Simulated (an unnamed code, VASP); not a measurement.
## One calculation of CuO, two programs

File INCAR:

```
SYSTEM = CuO
PREC     = Accurate       ! precision mode
ENCUT    = 600            ! plane-wave cutoff, eV
EDIFF    = 1E-6           ! SCF threshold, eV
ISMEAR   = 0              ! smearing method
SIGMA    = 0.0122         ! smearing width, eV
LREAL    = .FALSE.        ! projectors in reciprocal space
LASPH    = .TRUE.         ! aspherical terms in the spheres
NELM     = 200            ! most SCF steps
ALGO     = Normal         ! electronic algorithm
ISIF     = 2              ! what is computed and relaxed
LWAVE    = .FALSE.        ! write WAVECAR
LCHARG   = .FALSE.        ! write CHGCAR
ISPIN    = 2              ! spin polarisation
MAGMOM   = 1 0            ! initial moments
LORBIT   = 11             ! projections on sites
LMAXMIX  = 4              ! l up to which the mixer works
LDAU     = .TRUE.         ! DFT+U
LDAUTYPE = 2            
LDAUL    = 2 -1           ! shell
LDAUU    = 3.01 0         ! U, eV
LDAUJ    = 0 0          
LDAUPRINT= 1            
GGA      = PE             ! functional
NBANDS   = 20             ! bands
GGA_COMPAT= .FALSE.
```

KPOINTS

```
regular mesh
0
G
  10 10 10
  0 0 0
```

File POSCAR:

```
CuO
1.0
    0.0000000000      2.1161959500      2.1161959500
    2.1161959500      0.0000000000      2.1161959500
    2.1161959500      2.1161959500      0.0000000000
Cu O
1 1
Direct
    0.0000000000      0.0000000000      0.0000000000
    0.5000000000      0.5000000000      0.5000000000
```

Input for the unnamed code:

```yaml
crystal:
  lattice:
    - [0.0, 2.11619595, 2.11619595]
    - [2.11619595, 0.0, 2.11619595]
    - [2.11619595, 2.11619595, 0.0]
  atoms:
    - { symbol: Cu, position: [0.0, 0.0, 0.0], spin: 1.0 }
    - { symbol: O, position: [0.5, 0.5, 0.5] }
kpoints:
  mp_grid: { grid: [10, 10, 10], shift: [0, 0, 0] }
  band_path:
    path:
      - [0.0, 0.0, 0.0]
      - [0.5, 0.0, 0.5]
      - [0.625, 0.25, 0.625]
      - [0.375, 0.375, 0.75]
      - [0.0, 0.0, 0.0]
      - [0.5, 0.5, 0.5]
      - [0.5, 0.25, 0.75]
      - [0.5, 0.0, 0.5]
    npoints: 8
magnetization:
  spin_polarized: true
scf:
  occupations: { method: gaussian, width: 0.0122 }
  lower_state_search: "off"
  max_iter: 200
hamiltonian:
  pseudopotentials: { kind: paw }
  xc: pbe
  hubbard:
    projectors: all-electron-ortho-atomic
    sites: [{ species: Cu, l: d, u_eff: 3.01 }]
basis:
  ecutwfc: 420
  fft_grid_basis: typed
output:
  forces: true
  stress: true
  eigenvalues: true
  bader: true
  populations: true
  elf: true
  write_potential: true
  volumetric_format: npy
  dos:
    e_range: [-12, 8]
    de: 0.05
    projected: { site_lists: { Cu: [Cu], O: [O] } }
checkpoint:
  read: saved_state
```

Alike in both runs: task single point; functional PBE; k mesh 10 × 10 × 10; occupations gaussian, width 0.0122 eV; collinear spin; Hubbard terms Cu d U = 3.01 eV.

|  | VASP | unnamed code |
| --- | --- | --- |
| version | VASP 6.6.1 | unnamed code |
| potentials or method | VASP PAW PBE potentials, release 64 (Cu, O), cutoff 600 eV | PAW plane waves |
| valence electrons in the cell | 17 | 25 |

The unnamed code gave:

- pressure (GPa): 2.8
- net moment per atom (μB): 0.00
- size of the moment on the site where the two differ most (μB): 0.00

**Question.** Which values does VASP return?

**Answer.** Pressure (GPa): 0.7; net moment per atom (μB): 0.45; size of the moment on the site where the two differ most (μB): 0.53.

The net moments are unlike, so the other rows may belong to different states. Site moments also hang on the region over which each program counts them. The programs project onto different local orbitals, so the same U acts differently, and such runs can settle in different states. VASP's potentials hold 17 valence electrons a cell and the unnamed code's 25, so a difference there can come from the potentials and not from the codes. The unnamed code's warnings: filled band counts differ across k points, seeded moment not kept.
